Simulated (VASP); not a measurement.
Wanted: the native input for a VASP 6.6.1 run.

* Task: single point
* Functional: RPBE
* Potentials or basis: VASP PAW PBE potentials, release 64 (Re)
* Cutoff: 520 eV
* k mesh: 21 × 21 × 12
* Occupations: fermi-dirac, width 0.1 eV
* Spin: no spin polarisation
* Dipole correction: no
* Further INCAR settings: ALGO = Normal; EDIFF = 1e-07; NBANDS = 14

The structure of Re lies in POSCAR:

```
Re
1.0
    2.8936614054      0.0000000000      0.0000000000
   -1.4468307027      2.5059842871      0.0000000000
    0.0000000000      0.0000000000      4.6687894246
Re
2
Direct
    0.3333333333      0.6666666667      0.2500000000
    0.6666666667      0.3333333333      0.7500000000
```

One way to write it, as run:

INCAR

```
SYSTEM = Re
PREC = Accurate ; ENCUT = 520
EDIFF = 1E-7 ; ISMEAR = -1
SIGMA = 0.1 ; LREAL = .False.
LASPH = .True. ; NELM = 60
ALGO = Normal ; ISIF = 2
LWAVE = .False. ; LCHARG = .True.
GGA = RP ; LELF = .True.
LVHAR = .True. ; NBANDS = 14
```

KPOINTS

```
regular mesh
0
Gamma
  21 21 12
  0 0 0
```

Potentials or basis: VASP PAW PBE potentials, release 64 (Re).

The run is started by

```sh
$ cat potpaw_PBE.64/Re/POTCAR > POTCAR
$ mpirun -np 1 vasp_std > vasp.out
```

It gave:

| Item | Value |
| --- | --- |
| Pressure | -31.7 GPa |
| Band gap on the k mesh | zero (bands 7 and 8 overlap by 2.57 eV) |

Caveat: the cell stands under tension; the PAW data sets were made with another functional, which shifts forces and pressure a little; spin-orbit coupling is left out, which moves the levels of the heavy elements.

Run time: 4 min on 1 thread of AMD EPYC 7R13, with other jobs on the host, peak memory 0.27 GiB.
